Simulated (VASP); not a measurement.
Set up this calculation in VASP 6.6.1, as the native input.

```
Task                   : single point
Functional             : PBE
Potentials or basis    : VASP PAW PBE potentials, release 64 (Ta_pv, Pt, Se)
Cutoff                 : 500 eV
k mesh                 : 4 × 4 × 4
Occupations            : gaussian, width 0.1 eV
Spin                   : collinear spin
Starting moments       : [1.0, 1.0, 0.0, 0.0, 0.0, 0.0] μB
Dipole correction      : no
Further INCAR settings : ALGO = Normal; EDIFF = 1e-06; NBANDS = 36
```

The structure of TaPtSe4 lies in POSCAR:

```
TaPtSe4
1.0
    0.0000000000      4.0431486900      4.0431486900
    4.0431486900      0.0000000000      4.0431486900
    4.0431486900      4.0431486900      0.0000000000
Ta Pt Se
1 1 4
Direct
    0.2500000000      0.2500000000      0.2500000000
    0.0000000000      0.0000000000      0.0000000000
    0.1226459100      0.6257847000      0.6257847000
    0.6257847000      0.1226459100      0.6257847000
    0.6257847000      0.6257847000      0.1226459100
    0.6257847000      0.6257847000      0.6257847000
```

The cell was generated, and may not be a known phase.

One way to write it, as run:

INCAR

```
PREC = Accurate
ENCUT = 500
EDIFF = 1E-6
ISMEAR = 0
SIGMA = 0.1
LREAL = False
LASPH = True
NELM = 200
ALGO = Normal
ISIF = 2
LWAVE = False
LCHARG = False
ISPIN = 2
MAGMOM = 1 1 0 0 0 0
LORBIT = 11
LMAXMIX = 4
GGA = PE
NBANDS = 36
GGA_COMPAT = False
```

KPOINTS

```
Automatic mesh
0
Gamma
  4 4 4
```

Potentials or basis: VASP PAW PBE potentials, release 64 (Ta_pv, Pt, Se).

The run is started by

```bash
$ cat potpaw_PBE.64/Ta_pv/POTCAR potpaw_PBE.64/Pt/POTCAR potpaw_PBE.64/Se/POTCAR > POTCAR
$ mpirun -np 1 vasp_std > vasp.out
```

It gave:

```
Pressure                                              : -8.7 GPa
Largest force                                         : 0.200 eV/Å
Net moment                                            : 0.01 μB per cell
Valence electrons inside the program's atomic spheres : Ta 8.29; Pt 8.82; Se 3.65
```

Caveat: the cell stands under tension.

It took 96 s on 1 thread of Intel(R) Xeon(R) Processor (Emerald Rapids), on a shared host, peak memory 0.34 GiB.
